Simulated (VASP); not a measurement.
## BeS: single point with PBE

The system is BeS.

```
Be S
1.0
     0.00000    2.45727    2.45727
     2.45727    0.00000    2.45727
     2.45727    2.45727    0.00000
Be S
1 1
Direct
  0.00000 0.00000 0.00000
  0.27200 0.25000 0.23600
```

```
Program                : VASP 6.6.1
Task                   : single point
Functional             : PBE
Potentials or basis    : VASP PAW PBE potentials, release 64 (Be, S)
Cutoff                 : 600 eV
k mesh                 : 1 × 1 × 1, shifted
Occupations            : gaussian, width 0.01 eV
Spin                   : no spin polarisation
Dipole correction      : no
Further INCAR settings : ALGO = Normal; EDIFF = 1e-06; NBANDS = 11
```

| Property | Result |
| --- | --- |
| Pressure | 7.1 GPa |
| Largest force | 0.636 eV/Å |
| Band gap on the k mesh | 6.00 eV, indirect (least direct gap 6.00 eV) |

Forces in eV/Å, atoms in the order of the input:
```
Be  -0.332  0.223  0.494
S    0.332 -0.223 -0.494
```

Stress tensor (GPa, compression positive):
```
 7.11 -1.13 -0.58
-1.13  7.13  0.79
-0.58  0.79  7.06
```

Levels at points of the mesh, in eV from the valence-band top:
```tsv
k point	band 1	band 2	band 3	band 4	band 5	band 6	band 7	band 8	band 9
(0.50, 0.50, 0.50)	-11.09	-4.81	-0.40	-0.03	6.00	6.89	7.45	11.55	15.22
(0.50, 0.00, 0.00)	-11.09	-4.93	-0.21	-0.07	6.05	7.23	7.45	11.76	15.07
(0.00, 0.00, 0.50)	-11.09	-4.79	-0.39	-0.07	6.00	6.89	7.38	11.51	15.27
(0.00, 0.50, 0.00)	-11.09	-4.84	-0.39	0.00	6.00	6.92	7.52	11.60	15.18
```

Run time: 10 s on 1 thread of AMD EPYC 7R13, on a shared host, peak memory 0.11 GiB.

Caveat: the k points lie up to 2.21 Å⁻¹ apart. A k mesh can miss the band edges.
